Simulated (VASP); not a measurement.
# P (Pm-3m) in VASP: further runs, part 2 of 2

VASP 6.6.1. Earlier steps stand in the parts before.

## (3) Single point, LDA (13.40 Å³/atom)

This run uses another cell than the first one, of 13.40 Å³/atom.

INCAR reads:

```
  PREC = Accurate
  ENCUT = 500
  EDIFF = 1E-6
  ISMEAR = -1
  SIGMA = 0.1
  LREAL = False
  LASPH = True
  NELM = 120
  ALGO = Normal
  ISIF = 2
  LWAVE = False
  LCHARG = False
  NBANDS = 8
  GGA_COMPAT = False
```

KPOINTS reads:

```
Automatic mesh
0
Gamma
  15 15 15
```

POSCAR reads:

```
P
1.0
    2.3749197691      0.0000000000      0.0000000000
    0.0000000000      2.3749197691      0.0000000000
    0.0000000000      0.0000000000      2.3749197691
P
1
Direct
    0.0000000000      0.0000000000      0.0000000000
```

Potentials or basis: VASP PAW LDA potentials, release 64 (P).

Command:

```console
> cat potpaw_LDA.64/P/POTCAR > POTCAR
> mpirun -np 1 vasp_std > vasp.out
```

OUTCAR:

```text
PREC = Accurate
   ENCUT = 500
   EDIFF = 1E-6
   ISMEAR = -1
   LREAL = False
   LASPH = True
   NELM = 120
   ISIF = 2

 ion  position               nearest neighbor table
   1  0.000  0.000  0.000-

  LATTYP: Found a simple cubic cell.
 ALAT       =     2.3749197691

  Lattice vectors:

 A1 = (   2.3749197691,   0.0000000000,   0.0000000000)
 A2 = (   0.0000000000,   2.3749197691,   0.0000000000)
 A3 = (   0.0000000000,   0.0000000000,   2.3749197691)

Analysis of symmetry for initial positions (statically):
=====================================================================
 Subroutine PRICEL returns:
 Original cell was already a primitive cell.

 Routine SETGRP: Setting up the symmetry group for a
 simple cubic supercell.

 Subroutine GETGRP returns: Found 48 space group operations
 (whereof 48 operations were pure point group operations)
 out of a pool of 48 trial point group operations.

The static configuration has the point symmetry O_h .

Analysis of symmetry for dynamics (positions and initial velocities):
[... 159 lines left out ...]
 val. band max:       10.8592843226   @ k =   0.4667   0.2667   0.0667
 cond. band min:      10.9395676550   @ k =   0.2000   0.2000   0.0000
 fundamental gap:      0.0802833324
 Fermi energy:        10.9220519483

 k-point     1 :       0.0000    0.0000    0.0000
  band No.  band energies     occupation
      1      -6.5057      2.00000
      2      16.2467      0.00000
      3      16.2467      0.00000
      4      16.2467      0.00000
      5      17.5554      0.00000
      6      17.5554      0.00000
      7      25.9078      0.00000
      8      36.3119      0.00000
[... 243 lines left out ...]
 k-point    24 :       0.3333    0.2000    0.0000
  band No.  band energies     occupation
      1      -2.9207      2.00000
      2       5.6499      2.00000
      3      11.6675      0.00116
      4      18.9486      0.00000
      5      20.8200      0.00000
      6      23.8540      0.00000
      7      28.6006      0.00000
      8      30.4471      0.00000

 [... further k-points ...]

------------------------ aborting loop because EDIFF is reached ----------------------------------------

  FORCE on cell =-STRESS in cart. coord.  units (eV):
  Direction    XX          YY          ZZ          XY          YZ          ZX
  --------------------------------------------------------------------------------------
  -------------------------------------------------------------------------------------
  Total        0.5709250      0.5709250      0.5709250     -0.0000000     -0.0000000      0.0000000
  in kB       68.2877556     68.2877556     68.2877556     -0.0000000     -0.0000000      0.0000000
  external PRESSURE =      68.2877556 kB  Pullay stress =       0.0000000 kB

 VOLUME and BASIS-vectors are now :
 -----------------------------------------------------------------------------
  energy-cutoff  :      500.00
  volume of cell :       13.40
      direct lattice vectors                 reciprocal lattice vectors
     2.374919769  0.000000000  0.000000000     0.421066856  0.000000000  0.000000000
     0.000000000  2.374919769  0.000000000     0.000000000  0.421066856  0.000000000
     0.000000000  0.000000000  2.374919769     0.000000000  0.000000000  0.421066856

 POSITION                                       TOTAL-FORCE (eV/Angst)
 -----------------------------------------------------------------------------------
      0.00000      0.00000      0.00000         0.000000      0.000000      0.000000
 -----------------------------------------------------------------------------------
    total drift:                                0.000000      0.000000      0.000000

  FREE ENERGIE OF THE ION-ELECTRON SYSTEM (eV)
  ---------------------------------------------------
  free  energy   TOTEN  =        -6.0386838824 eV

  energy  without entropy=       -6.0249944102  energy(sigma->0) =       -6.03183915
```

OSZICAR:

```text
N       E                     dE             d eps       ncg     rms          rms(c)
DAV:   1    -0.452835591733E+00   -0.45284E+00   -0.21419E+03  2080   0.438E+02
DAV:   2    -0.601490760300E+01   -0.55621E+01   -0.51935E+01  2824   0.478E+01
DAV:   3    -0.605870103771E+01   -0.43793E-01   -0.43710E-01  2176   0.483E+00
DAV:   4    -0.605876081696E+01   -0.59779E-04   -0.59779E-04  3112   0.194E-01
DAV:   5    -0.605876084825E+01   -0.31282E-07   -0.32295E-07  2112   0.260E-03    0.550E+00
DAV:   6    -0.604606572372E+01    0.12695E-01   -0.22943E-03  2224   0.273E-01    0.326E+00
DAV:   7    -0.603867953171E+01    0.73862E-02   -0.46343E-03  2128   0.410E-01    0.826E-02
DAV:   8    -0.603868304942E+01   -0.35177E-05   -0.52642E-05  2504   0.617E-02    0.183E-02
DAV:   9    -0.603868388235E+01   -0.83293E-06   -0.21453E-06  2560   0.103E-02
   1 F= -.60386839E+01 E0= -.60318391E+01  d E =-.136895E-01
```

It took 11 s on 1 thread of Intel Xeon 8259CL, shared host; peak memory 0.11 GiB.

Results:

* Free energy: -6.0387 eV
* Pressure: 6.8 GPa
* Band gap on the k mesh: zero (an odd number of electrons rules out a gap without spin polarisation)

Levels at points of the mesh, in eV from the Fermi level:
```
           k point  band 1  band 2  band 3  band 4  band 5
(0.00, 0.00, 0.00)  -17.43    5.32    5.32    5.32    6.63
```

Caveat: the cell stands under pressure; an odd number of electrons without spin polarisation forces a metal; a magnetic or distorted state may lie lower.

## (4) Single point, LDA (14.51 Å³/atom)

This run uses another cell than the first one, of 14.51 Å³/atom.

INCAR reads:

```
SYSTEM = P
ALGO = Normal
EDIFF = 1E-6
ENCUT = 500
GGA = CA
GGA_COMPAT = .False.
ISIF = 2
ISMEAR = -1
LASPH = .True.
LCHARG = .True.
LELF = .True.
LREAL = .False.
LVHAR = .True.
LWAVE = .False.
NBANDS = 8
NELM = 120
PREC = Accurate
SIGMA = 0.1
```

KPOINTS reads:

```
k-points
0
Gamma
  15 15 15
  0 0 0
```

POSCAR reads:

```
P
1.0
    2.4391376581      0.0000000000      0.0000000000
    0.0000000000      2.4391376581      0.0000000000
    0.0000000000      0.0000000000      2.4391376581
P
1
Direct
    0.0000000000      0.0000000000      0.0000000000
```

Command:

```console
> cat potpaw_LDA.64/P/POTCAR > POTCAR
> mpirun -np 1 vasp_std > vasp.out
```

It took 12 s on 1 thread of Intel Xeon 8259CL, shared host; peak memory 0.11 GiB.

The run converged. Its results:

| Quantity | Value |
| --- | --- |
| Free energy | -6.0461 eV |
| Pressure | -4.0 GPa |
| Band gap on the k mesh | zero (an odd number of electrons rules out a gap without spin polarisation) |

Levels at points of the mesh, in eV from the Fermi level:
```tsv
k point	band 1	band 2	band 3	band 4	band 5	band 6
(0.00, 0.00, 0.00)	-16.55	4.91	4.91	4.91	6.78	6.78
```

Caveat: the cell stands under tension; an odd number of electrons without spin polarisation forces a metal; a magnetic or distorted state may lie lower.

## (5) Overview

| cell | gap on the mesh (eV) | pressure (GPa) |
| --- | --- | --- |
| a = 2.341 Å, 1 atom | none | 13.9 |
| a = 2.375 Å, 1 atom | none | 6.8 |
| a = 2.439 Å, 1 atom | none | -4.0 |

Alike in all rows: task single point; level LDA; potentials or basis VASP PAW LDA potentials, release 64 (P); no spin polarisation; k mesh 15 × 15 × 15; cutoff (eV) 500; smearing fermi-dirac 0.1 eV.

Caveats: an odd number of electrons without spin polarisation forces a metal; a magnetic or distorted state may lie lower; the cell stands under pressure (at least some runs); the cell stands under tension (at least some runs).

Absolute energies hang on the potentials; compare differences alone.

The gap in the log of VASP goes by the Fermi energy; the results here count the filled bands.